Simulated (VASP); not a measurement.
Crystal: Na3GeBH2.

```
Na Ge B H
1.0
     5.75772    0.00000    0.00000
    -2.87886    4.98633    0.00000
     0.00000    0.00000    3.94731
Na Ge B H
3 1 1 2
Direct
  0.38091 0.00000 0.00000
  0.00000 0.38091 0.00000
  0.61909 0.61909 0.00000
  0.00000 0.00000 0.50000
  0.00000 0.00000 0.00000
  0.33333 0.66667 0.00000
  0.66667 0.33333 0.00000
```

The cell was generated, and may not be a known phase.

- Program: VASP 6.6.1
- Task: relaxation of cell and atoms
- Functional: PBE
- Potentials or basis: VASP PAW PBE potentials, release 64 (Na_pv, Ge_d, B, H)
- Cutoff: 500 eV
- k mesh: 3 × 3 × 3
- Occupations: gaussian, width 0.15 eV
- Spin: no spin polarisation

At the start: pressure 12.0 GPa; volume 16.19 Å³/atom.

Question: How do energy, volume and symmetry change on relaxing?

Answer: Over 9 steps the energy falls by 496.0 meV/atom and the volume is 22.43 Å³/atom (+38.6 %); space group P-62m (No. 189, to 0.1 Å) before and after.

Step by step:
```csv
step,energy change (eV),largest force (eV/Å),pressure (GPa),volume (Å³)
1,0.0000,1.2740,12.03,113.33
2,-2.9785,0.4278,4.05,133.14
3,-3.3327,0.2167,3.20,142.06
4,-3.3400,0.1772,3.15,144.24
5,-3.4551,0.1282,-0.23,155.32
6,-3.4581,0.1351,0.20,153.66
7,-3.4664,0.1105,0.08,155.14
8,-3.4701,0.0814,-0.07,157.04
9,-3.4718,0.0708,-0.11,157.02
```

Final structure:
```
Na Ge B H
1.0
     7.01066    0.00000    0.00000
    -3.50533    6.07141    0.00000
     0.00000    0.00000    3.68892
Na Ge B H
3 1 1 2
Direct
  0.40221 0.00000 0.00000
  0.00000 0.40221 0.00000
  0.59779 0.59779 0.00000
  0.00000 0.00000 0.50000
  0.00000 0.00000 0.00000
  0.33333 0.66667 0.00000
  0.66667 0.33333 0.00000
```

Caveat: the k points lie up to 0.57 Å⁻¹ apart in the final cell; the volume moved by over 15 % at a fixed basis, so the end points are rough; the relaxation stopped at a loose force limit of 0.08 eV/Å, so its end isn't a converged minimum.

Time and hardware: the PBE cell relaxation behind this (7 atoms in its input) took 4.1 min on one MPI rank of Intel Xeon 8481C. Command: `mpirun -np 1 vasp_std > vasp.out`. The host was shared with other jobs, which can slow a run.
